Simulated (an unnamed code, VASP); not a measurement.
## One calculation of HfCS2O, two programs

File INCAR:

```
PREC     = Accurate       # precision mode
ENCUT    = 520            # plane-wave cutoff, eV
EDIFF    = 1E-6           # SCF threshold, eV
ISMEAR   = 0              # smearing method
SIGMA    = 0.05           # smearing width, eV
LREAL    = F              # projectors in reciprocal space
LASPH    = T              # aspherical terms in the spheres
NELM     = 120            # most SCF steps
ALGO     = Normal         # electronic algorithm
ISIF     = 2              # what is computed and relaxed
LWAVE    = F              # write WAVECAR
LCHARG   = T              # write CHGCAR
LDIPOL   = T            
IDIPOL   = 3            
DIPOL    = 0.5 0.5 0.354
GGA      = PE             # functional
IVDW     = 12             # dispersion correction
LELF     = T              # ELF
LVHAR    = T            
LVACPOTAV= T            
NBANDS   = 24             # bands
GGA_COMPAT= F            
NELMDL   = -8
```

File KPOINTS:

```
Automatic mesh
0
Gamma
  9 9 1
```

Contents of POSCAR:

```
HfCS2O
1.0
    3.5128933307      0.0000000000      0.0000000000
   -1.7564466654      3.0422548652      0.0000000000
    0.0000000000      0.0000000000     22.0900026297
Hf S O C
1 2 1 1
Direct
    0.0000000000      0.0000000000      0.2521503238
    0.3333333333      0.6666666667      0.3232232585
    0.3333333333      0.6666666667      0.1810773890
    0.5000000000      1.0000000000      0.4816659739
    0.5000000000      1.0000000000      0.5337257232
```

Input for the unnamed code:

```yaml
crystal:
  lattice:
    - [3.5128933307, 0.0, 0.0]
    - [-1.7564466654, 3.0422548652, 0.0]
    - [0.0, 0.0, 22.0900026297]
  atoms:
    - { symbol: Hf, position: [0.0, 0.0, 0.2521503238] }
    - { symbol: S, position: [0.3333333333, 0.6666666667, 0.3232232585] }
    - { symbol: S, position: [0.3333333333, 0.6666666667, 0.181077389] }
    - { symbol: O, position: [0.5, 1.0, 0.4816659739] }
    - { symbol: C, position: [0.5, 1.0, 0.5337257232] }
basis:
  ecutwfc: 420
kpoints:
  mp_grid: { grid: [9, 9, 1] }
hamiltonian:
  xc: pbe
  pseudopotentials: { kind: paw, paw: { folder: soft_1 } }
  dispersion: d3bj
scf:
  occupations: { method: gaussian, width: 0.05 }
output:
  forces: true
  eigenvalues: true
efield:
  axis: 3
  dipole_correction: true
  ramp_width: 0.04
```

Alike in both runs: task single point; functional PBE; dispersion D3(BJ); k mesh 9 × 9 × 1; occupations gaussian, width 0.05 eV; no spin polarisation.

```csv
,VASP,unnamed code
version,VASP 6.6.1,unnamed code
potentials or method,"VASP PAW PBE potentials, release 64 (Hf_pv, S, O, C), cutoff 520 eV","scalar-relativistic, plane waves, PAW"
valence electrons in the cell,32,48
```

The unnamed code gave:

- gap on the k mesh at the Fermi level (eV): 1.09
- least direct gap on the mesh (eV): 1.41
- rms of the force components (eV/Å): 0.560

Task: Estimate VASP's values.

Result: gap on the k mesh at the Fermi level (eV): 1.09; least direct gap on the mesh (eV): 1.42; rms of the force components (eV/Å): 0.265.

Atom by atom the forces differ by 0.297 eV/Å (rms over components). One of these differences is far larger than is usual between the two programs; its cause wasn't traced. VASP's potentials hold 32 valence electrons a cell and the unnamed code's 48, so a difference there can come from the potentials and not from the codes.

Neither program's run includes spin-orbit coupling. Noted on VASP's run: the standard files for N, O and F lose accuracy on very short bonds.

Cost of the runs:

- unnamed code: 16 s of wall time on 1 thread of an Intel Xeon Platinum 8488C (Sapphire Rapids), started by `dft run input.yaml --threads 1 --pin off --max-ram 3072MiB --backend cpu --events-out ev --progress --plain --runs-dir out`.

Each run was timed once on a host shared with other jobs, which can slow it. A time includes anything else that the run computed. The unnamed code was a development build. These times show the scale of the cost.
